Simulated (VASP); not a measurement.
# AcS (F-43m) in VASP: a series of runs

The runs below take AcS through single point, with r2SCAN, PBE.

Program: VASP 6.6.1. These are calculated values, not measurements. Logs are shortened: lines on timing, memory, paths and dates and some standing lists are left out, and cuts for length are marked.

## 1. The cell of the first run

It takes space group F-43m (No. 216, cubic). The conventional cell has a = 6.774 Å, b = 6.774 Å, c = 6.774 Å, α = 90.00°, β = 90.00°, γ = 90.00°. Ac (site symmetry -43m) has 4 S at 2.93 Å within 3.9 Å. S (site symmetry -43m) has 4 Ac at 2.93 Å within 3.9 Å.

## 2. Single point, r2SCAN

The input, POSCAR:

```
AcS
1.0
    0.0000000000      3.3869049684      3.3869049684
    3.3869049684      0.0000000000      3.3869049684
    3.3869049684      3.3869049684      0.0000000000
Ac S
1 1
Direct
    0.0000000000      0.0000000000      0.0000000000
    0.2500000000      0.2500000000      0.2500000000
```

The input, INCAR.step1:

```
SYSTEM = AcS
PREC     = Accurate       ! precision mode
ENCUT    = 520            ! plane-wave cutoff, eV
ISMEAR   = 0              ! smearing method
SIGMA    = 0.05           ! smearing width, eV
LREAL    = .FALSE.        ! projectors in reciprocal space
LASPH    = .TRUE.         ! aspherical terms in the spheres
NELM     = 100            ! most SCF steps
NBANDS   = 16             ! bands
GGA      = PE             ! functional
ALGO     = Normal         ! electronic algorithm
EDIFF    = 1E-4           ! SCF threshold, eV
LWAVE    = .TRUE.         ! write WAVECAR
LCHARG   = .FALSE.        ! write CHGCAR
```

The input, INCAR.step2:

```
SYSTEM = AcS
PREC     = Accurate       ! precision mode
ENCUT    = 520            ! plane-wave cutoff, eV
EDIFF    = 1E-7           ! SCF threshold, eV
ISMEAR   = 0              ! smearing method
SIGMA    = 0.05           ! smearing width, eV
LREAL    = .FALSE.        ! projectors in reciprocal space
LASPH    = .TRUE.         ! aspherical terms in the spheres
NELM     = 100            ! most SCF steps
ALGO     = Normal         ! electronic algorithm
ISIF     = 2              ! what is computed and relaxed
LWAVE    = .FALSE.        ! write WAVECAR
LCHARG   = .TRUE.         ! write CHGCAR
METAGGA  = R2SCAN         ! meta-GGA
LMIXTAU  = .TRUE.       
LELF     = .TRUE.         ! ELF
LVHAR    = .TRUE.       
NBANDS   = 16             ! bands
ISTART   = 1
```

The input, KPOINTS:

```
Automatic mesh
0
G
  10 10 10
  0 0 0
```

Potentials or basis: VASP PAW PBE potentials, release 64 (Ac, S).

On the command line:

```console
$ cat potpaw_PBE.64/Ac/POTCAR potpaw_PBE.64/S/POTCAR > POTCAR
$ cp INCAR.step1 INCAR
$ mpirun -np 1 vasp_std > vasp.out
$ cp INCAR.step2 INCAR
$ mpirun -np 1 vasp_std > vasp.out
```

OUTCAR:

```text
SYSTEM = AcS
   PREC = Accurate
   ENCUT = 520
   EDIFF = 1E-7
   ISMEAR = 0
   LREAL = .FALSE.
   LASPH = .TRUE.
   NELM = 100
   ISIF = 2
   METAGGA = R2SCAN
   ISTART = 1

 ion  position               nearest neighbor table
   1  0.000  0.000  0.000-   2 2.93   2 2.93   2 2.93   2 2.93
   2  0.250  0.250  0.250-   1 2.93   1 2.93   1 2.93   1 2.93

  LATTYP: Found a face centered cubic cell.
 ALAT       =     6.7738099368

  Lattice vectors:

 A1 = (   0.0000000000,   3.3869049684,   3.3869049684)
 A2 = (   3.3869049684,   0.0000000000,   3.3869049684)
 A3 = (   3.3869049684,   3.3869049684,   0.0000000000)

Analysis of symmetry for initial positions (statically):
=====================================================================
 Subroutine PRICEL returns:
 Original cell was already a primitive cell.

 Routine SETGRP: Setting up the symmetry group for a
 face centered cubic supercell.

 Subroutine GETGRP returns: Found 24 space group operations
 (whereof 24 operations were pure point group operations)
 out of a pool of 48 trial point group operations.

The static configuration has the point symmetry T_d .

Analysis of symmetry for dynamics (positions and initial velocities):
=====================================================================
 Subroutine PRICEL returns:
 Original cell was already a primitive cell.

 Routine SETGRP: Setting up the symmetry group for a
 face centered cubic supercell.

 Subroutine GETGRP returns: Found 24 space group operations
 (whereof 24 operations were pure point group operations)
 out of a pool of 48 trial point group operations.

The dynamic configuration has the point symmetry T_d .

 Subroutine INISYM returns: Found 24 space group operations
 (whereof 24 operations are pure point group operations),
 and found     1 'primitive' translations

----------------------------------------------------------------------------------------

                                     Primitive cell

  volume of cell :      77.7032

  direct lattice vectors                    reciprocal lattice vectors
     0.000000000  3.386904968  3.386904968    -0.147627408  0.147627408  0.147627408
     3.386904968  0.000000000  3.386904968     0.147627408 -0.147627408  0.147627408
     3.386904968  3.386904968  0.000000000     0.147627408  0.147627408 -0.147627408

  length of vectors
     4.789806941  4.789806941  4.789806941     0.255698170  0.255698170  0.255698170

  position of ions in fractional coordinates (direct lattice)
     0.000000000  0.000000000  0.000000000
     0.250000000  0.250000000  0.250000000

  ion indices of the primitive-cell ions
   primitive index   ion index
                 1           1
                 2           2

----------------------------------------------------------------------------------------

 KPOINTS: Automatic mesh

Automatic generation of k-mesh.
 Grid dimensions read from file:
 generate k-points for:   10   10   10

 Generating k-lattice:

  Cartesian coordinates                     Fractional coordinates (reciprocal lattice)
    -0.014762741  0.014762741  0.014762741     0.100000000  0.000000000  0.000000000
     0.014762741 -0.014762741  0.014762741     0.000000000  0.100000000  0.000000000
     0.014762741  0.014762741 -0.014762741     0.000000000  0.000000000  0.100000000

  Length of vectors
     0.025569817  0.025569817  0.025569817

  Shift w.r.t. Gamma in fractional coordinates (k-lattice)
     0.000000000  0.000000000  0.000000000

 Subroutine IBZKPT returns following result:
 ===========================================

 Found     47 irreducible k-points:

 Following reciprocal coordinates:
            Coordinates               Weight
  0.000000  0.000000  0.000000      1.000000
  0.100000  0.000000  0.000000      8.000000
  0.200000  0.000000  0.000000      8.000000
  0.300000  0.000000  0.000000      8.000000
  0.400000  0.000000  0.000000      8.000000
  0.500000  0.000000  0.000000      4.000000
[... 16 lines left out ...]
  0.300000  0.300000  0.000000      6.000000
  0.400000  0.300000  0.000000     24.000000
 [... further k-points ...]
   k-points           NKPTS =     47   k-points in BZ     NKDIM =     47   number of bands    NBANDS=     16
   number of dos      NEDOS =    301   number of ions     NIONS =      2
   total plane-waves  NPLWV =  46656
   dimension x,y,z NGX =    36 NGY =   36 NGZ =   36
   dimension x,y,z NGXF=    72 NGYF=   72 NGZF=   72
   ions per type =               1   1
   NGX,Y,Z   is equivalent  to a cutoff of  12.49, 12.49, 12.49 a.u.
   NGXF,Y,Z  is equivalent  to a cutoff of  24.99, 24.99, 24.99 a.u.
 SYSTEM =  AcS
   PREC   = accura    normal or accurate (medium, high low for compatibility)
   ISTART =      1    job   : 0-new  1-cont  2-samecut
   ICHARG =      0    charge: 1-file 2-atom 10-const
   ISPIN  =      1    spin polarized calculation?
   LNONCOLLINEAR =      F non collinear calculations
   LSORBIT =      F    spin-orbit coupling
   LASPH  =      T    aspherical Exc in radial PAW
   ENCUT  =  520.0 eV  38.22 Ry    6.18 a.u.   8.91  8.91  8.91*2*pi/ulx,y,z
   NELM   =    100;   NELMIN=  2; NELMDL=  0     # of ELM steps
   EDIFF  = 0.1E-06   stopping-criterion for ELM
   LREAL  =      F    real-space projection
   EDIFFG = 0.1E-05   stopping-criterion for IOM
   NSW    =      0    number of steps for IOM
   IBRION =     -1    ionic relax: 0-MD 1-quasi-New 2-CG
   NFREE  =      0    steps in history (QN), initial steepest desc. (CG)
   ISIF   =      2    stress and relaxation
   ISYM   =      2    0-nonsym 1-usesym 2-fastsym
   POTIM  = 0.5000    time-step for ionic-motion
   TEBEG  =    0.0;   TEEND  =   0.0 temperature during run
   PSTRESS=    0.0 pullay stress
   NELECT =      17.0000    total number of electrons
   NUPDOWN=      -1.0000    fix difference up-down
   EMIN   =  10.00;   EMAX   =-10.00  energy-range for DOS
[... 5 lines left out ...]
     AMIX     =   0.40;   BMIX     =  1.00
     AMIX_MAG =   1.60;   BMIX_MAG =  1.00
  volume/ion in A,a.u.               =      38.85       262.18
  Fermi-wavevector in a.u.,A,eV,Ry     =   0.986457  1.864133 13.239792  0.973097
  Thomas-Fermi vector in A             =   2.117839
   LORBIT       =      0    0 simple, 1 ext, 2 COOP (PROOUT), +10 PAW based schemes
   METAGGA = R2SCAN    functional components
   LHFCALC =     F    Hartree Fock is set to
   AEXX    =    0.0000 exact exchange contribution
   IVDW    =     0    specifies the selected vdW correction
   LEPSILON=     F    determine dielectric tensor
   LRPA    =     F    only Hartree local field effects (RPA)
 non-spin polarized calculation
 Gauss-broadening in eV      SIGMA  =   0.05
  energy-cutoff  :      520.00
  volume of cell :       77.70
 maximum number of plane-waves:      2110
   NGX = 17   NGY = 17   NGZ = 17

 number of electron      17.0000002 magnetization

 Free energy of the ion-electron system (eV)
  ---------------------------------------------------
  ext. energy  EPLUGINS =         0.00000000
  ---------------------------------------------------
  free energy    TOTEN  =       -80.21850133 eV

  energy without entropy =      -80.21624382  energy(sigma->0) =      -80.21737257

 E-fermi :   5.1910     XC(G=0):  -8.8520

 val. band max:        5.1751368867   @ k =   0.5000   0.3000   0.1000
 cond. band min:       5.2176568027   @ k =   0.4000   0.3000   0.1000
 fundamental gap:      0.0425199160
 Fermi energy:         5.1910289761

 k-point     1 :       0.0000    0.0000    0.0000
  band No.  band energies     occupation
      1     -32.1135      2.00000
      2     -11.3899      2.00000
      3     -11.3899      2.00000
      4     -11.3899      2.00000
      5      -9.3105      2.00000
      6       0.3362      2.00000
[... 8 lines left out ...]
     15      10.3638      0.00000
     16      10.3638      0.00000

 k-point     2 :       0.1000    0.0000    0.0000
  band No.  band energies     occupation
      1     -32.1124      2.00000
      2     -11.4930      2.00000
      3     -11.3957      2.00000
      4     -11.3957      2.00000
      5      -9.1964      2.00000
      6       0.2951      2.00000
[... 8 lines left out ...]
     15      10.3073      0.00000
     16      10.3074      0.00000

 k-point     3 :       0.2000    0.0000    0.0000
  band No.  band energies     occupation
      1     -32.1095      2.00000
      2     -11.7219      2.00000
      3     -11.4107      2.00000
      4     -11.4107      2.00000
      5      -8.9418      2.00000
      6       0.2552      2.00000
[... 8 lines left out ...]
     15       9.9498      0.00000
     16      10.0630      0.00000

 k-point     4 :       0.3000    0.0000    0.0000
  band No.  band energies     occupation
      1     -32.1058      2.00000
      2     -11.9539      2.00000
      3     -11.4291      2.00000
      4     -11.4291      2.00000
      5      -8.6853      2.00000
      6       0.3218      2.00000
[... 8 lines left out ...]
     15       9.2980      0.00000
     16       9.7845      0.00000
[... 324 lines left out ...]
 k-point    22 :      -0.2000    0.2000    0.0000
  band No.  band energies     occupation
      1     -32.1046      2.00000
      2     -11.9771      2.00000
      3     -11.5088      2.00000
      4     -11.4283      2.00000
      5      -8.5803      2.00000
      6       0.2572      2.00000
[... 8 lines left out ...]
     15       9.7320      0.00000
     16       9.8972      0.00000

 k-point    23 :       0.3000    0.3000    0.0000
  band No.  band energies     occupation
      1     -32.1033      2.00000
      2     -12.0318      2.00000
      3     -11.4861      2.00000
      4     -11.4861      2.00000
      5      -8.4888      2.00000
      6      -0.1155      2.00000
[... 8 lines left out ...]
     15       9.4116      0.00000
     16       9.4116      0.00000

 k-point    24 :       0.4000    0.3000    0.0000
  band No.  band energies     occupation
      1     -32.1010      2.00000
      2     -12.1350      2.00000
      3     -11.5176      2.00000
      4     -11.5028      2.00000
      5      -8.3445      2.00000
      6      -0.0903      2.00000
[... 8 lines left out ...]
     15       9.5496      0.00000
     16       9.6749      0.00000

 [... further k-points ...]

------------------------ aborting loop because EDIFF is reached ----------------------------------------

  FORCE on cell =-STRESS in cart. coord.  units (eV):
  Direction    XX          YY          ZZ          XY          YZ          ZX
  --------------------------------------------------------------------------------------
  -------------------------------------------------------------------------------------
  Total       -0.0355598     -0.0355598     -0.0355598      0.0000000      0.0000000      0.0000000
  in kB       -0.7332145     -0.7332145     -0.7332145      0.0000000      0.0000000      0.0000000
  external PRESSURE =      -0.7332145 kB  Pullay stress =       0.0000000 kB

 VOLUME and BASIS-vectors are now :
 -----------------------------------------------------------------------------
  energy-cutoff  :      520.00
  volume of cell :       77.70
      direct lattice vectors                 reciprocal lattice vectors
     0.000000000  3.386904968  3.386904968    -0.147627408  0.147627408  0.147627408
     3.386904968  0.000000000  3.386904968     0.147627408 -0.147627408  0.147627408
     3.386904968  3.386904968  0.000000000     0.147627408  0.147627408 -0.147627408

 POSITION                                       TOTAL-FORCE (eV/Angst)
 -----------------------------------------------------------------------------------
      0.00000      0.00000      0.00000         0.000000     -0.000000     -0.000000
      1.69345      1.69345      1.69345         0.000000      0.000000      0.000000
 -----------------------------------------------------------------------------------
    total drift:                               -0.000000     -0.000000     -0.000000

  FREE ENERGIE OF THE ION-ELECTRON SYSTEM (eV)
  ---------------------------------------------------
  free  energy   TOTEN  =       -80.2185013316 eV

  energy  without entropy=      -80.2162438151  energy(sigma->0) =      -80.21737257
```

Wall time 8.5 min (1 thread of AMD EPYC 7R43 (Zen 3), shared host); peak memory 0.24 GiB.

Results:

```
Free energy            : -80.2185 eV
Pressure               : -0.1 GPa
Band gap on the k mesh : zero (an odd number of electrons rules out a gap without spin polarisation)
```

Caveat: the PAW data sets were made with another functional, which shifts forces and pressure a little; spin-orbit coupling is left out, which moves the levels of the heavy elements; an odd number of electrons without spin polarisation forces a metal; a magnetic or distorted state may lie lower.

## 3. Single point, PBE

This run uses another cell than the first one, of 42.88 Å³/atom.

The input, INCAR:

```
SYSTEM = AcS
  PREC = Accurate
  ENCUT = 520
  EDIFF = 1E-6
  ISMEAR = 0
  SIGMA = 0.05
  LREAL = .FALSE.
  LASPH = .TRUE.
  NELM = 100
  ALGO = Normal
  ISIF = 2
  LWAVE = .FALSE.
  LCHARG = .FALSE.
  GGA = PE
  NBANDS = 16
```

The input, KPOINTS:

```
Automatic mesh
0
G
  6 6 6
  0 0 0
```

The input, POSCAR:

```
AcS
1.0
    0.0000000000      3.5001795827      3.5001795827
    3.5001795827      0.0000000000      3.5001795827
    3.5001795827      3.5001795827      0.0000000000
Ac S
1 1
Direct
    0.0000000000      0.0000000000      0.0000000000
    0.2500000000      0.2500000000      0.2500000000
```

Potentials or basis: VASP PAW PBE potentials, release 64 (Ac, S).

On the command line:

```console
$ cat potpaw_PBE.64/Ac/POTCAR potpaw_PBE.64/S/POTCAR > POTCAR
$ mpirun -np 1 vasp_std > vasp.out
```

Run time: 51 s. Hardware: 1 thread of AMD EPYC 7R43 (Zen 3), shared host; peak memory 0.21 GiB.

Results (log left out):

```yaml
Free_energy: -11.1667 eV
Pressure: -3.8 GPa
Band_gap_on_the_k_mesh: zero (an odd number of electrons rules out a gap without spin polarisation)
```

Levels at points of the mesh, in eV from the Fermi level:
| k point | band 6 | band 7 | band 8 | band 9 | band 10 | band 11 | band 12 | band 13 |
| --- | --- | --- | --- | --- | --- | --- | --- | --- |
| (0.00, 0.00, 0.00) | -4.30 | -4.30 | -4.30 | -1.33 | 1.47 | 1.47 | 2.70 | 2.70 |
| (0.50, 0.00, 0.00) | -4.27 | -4.01 | -4.01 | 0.49 | 1.43 | 1.55 | 1.55 | 2.57 |
| (0.50, 0.50, 0.00) | -4.81 | -3.54 | -3.54 | -0.30 | 0.78 | 2.52 | 2.52 | 2.86 |

Caveat: the cell stands under tension; spin-orbit coupling is left out, which moves the levels of the heavy elements; an odd number of electrons without spin polarisation forces a metal; a magnetic or distorted state may lie lower.

The gap in the log of VASP goes by the Fermi energy; the results here count the filled bands.